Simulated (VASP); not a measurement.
Input of a VASP 6.6.1 run:

Contents of POSCAR:

```
Cr
1.0
   -1.4149597590      1.4149597590      1.4149597590
    1.4149597590     -1.4149597590      1.4149597590
    1.4149597590      1.4149597590     -1.4149597590
Cr
1
Direct
    0.0000000000      0.0000000000      0.0000000000
```

The input INCAR.step1:

```
SYSTEM = Cr
PREC     = Accurate       ! precision mode
ENCUT    = 520            ! plane-wave cutoff, eV
ISMEAR   = -1             ! smearing method
SIGMA    = 0.1            ! smearing width, eV
LREAL    = .FALSE.        ! projectors in reciprocal space
LASPH    = .TRUE.         ! aspherical terms in the spheres
NELM     = 60             ! most SCF steps
NBANDS   = 12             ! bands
GGA      = PE             ! functional
ALGO     = Normal         ! electronic algorithm
EDIFF    = 1E-4           ! SCF threshold, eV
LWAVE    = .TRUE.         ! write WAVECAR
LCHARG   = .FALSE.        ! write CHGCAR
```

Contents of INCAR.step2:

```
SYSTEM = Cr
PREC     = Accurate       ! precision mode
ENCUT    = 520            ! plane-wave cutoff, eV
EDIFF    = 1E-6           ! SCF threshold, eV
ISMEAR   = -1             ! smearing method
SIGMA    = 0.1            ! smearing width, eV
LREAL    = .FALSE.        ! projectors in reciprocal space
LASPH    = .TRUE.         ! aspherical terms in the spheres
NELM     = 60             ! most SCF steps
ALGO     = Normal         ! electronic algorithm
ISIF     = 2              ! what is computed and relaxed
LWAVE    = .FALSE.        ! write WAVECAR
LCHARG   = .FALSE.        ! write CHGCAR
METAGGA  = R2SCAN         ! meta-GGA
LMIXTAU  = .TRUE.       
NBANDS   = 12             ! bands
ISTART   = 1
```

KPOINTS

```
Automatic mesh
0
G
  25 25 25
  0 0 0
```

Potentials or basis: VASP PAW PBE potentials, release 64 (Cr_pv).

The run is started by

```console
$ cat potpaw_PBE.64/Cr_pv/POTCAR > POTCAR
$ cp INCAR.step1 INCAR
$ mpirun -np 1 vasp_std > vasp.out
$ cp INCAR.step2 INCAR
$ mpirun -np 1 vasp_std > vasp.out
```

Task: Estimate the pressure.

Result: 0.6 GPa.

Task: Estimate the band gap on the k mesh.

Result: Zero (band 6 reaches 13.71 eV, above the bottom of band 7 at 10.21 eV).

Caveat: the PAW data sets were made with another functional, which shifts forces and pressure a little; the run has no spin polarisation. Spin polarisation is off, so any magnetic state and its effect on volume and gap are missing.

Time and hardware: the r2SCAN single point behind this took 2.1 min on one MPI rank of Intel Xeon 6975P-C. The host was shared, so the time is rough.
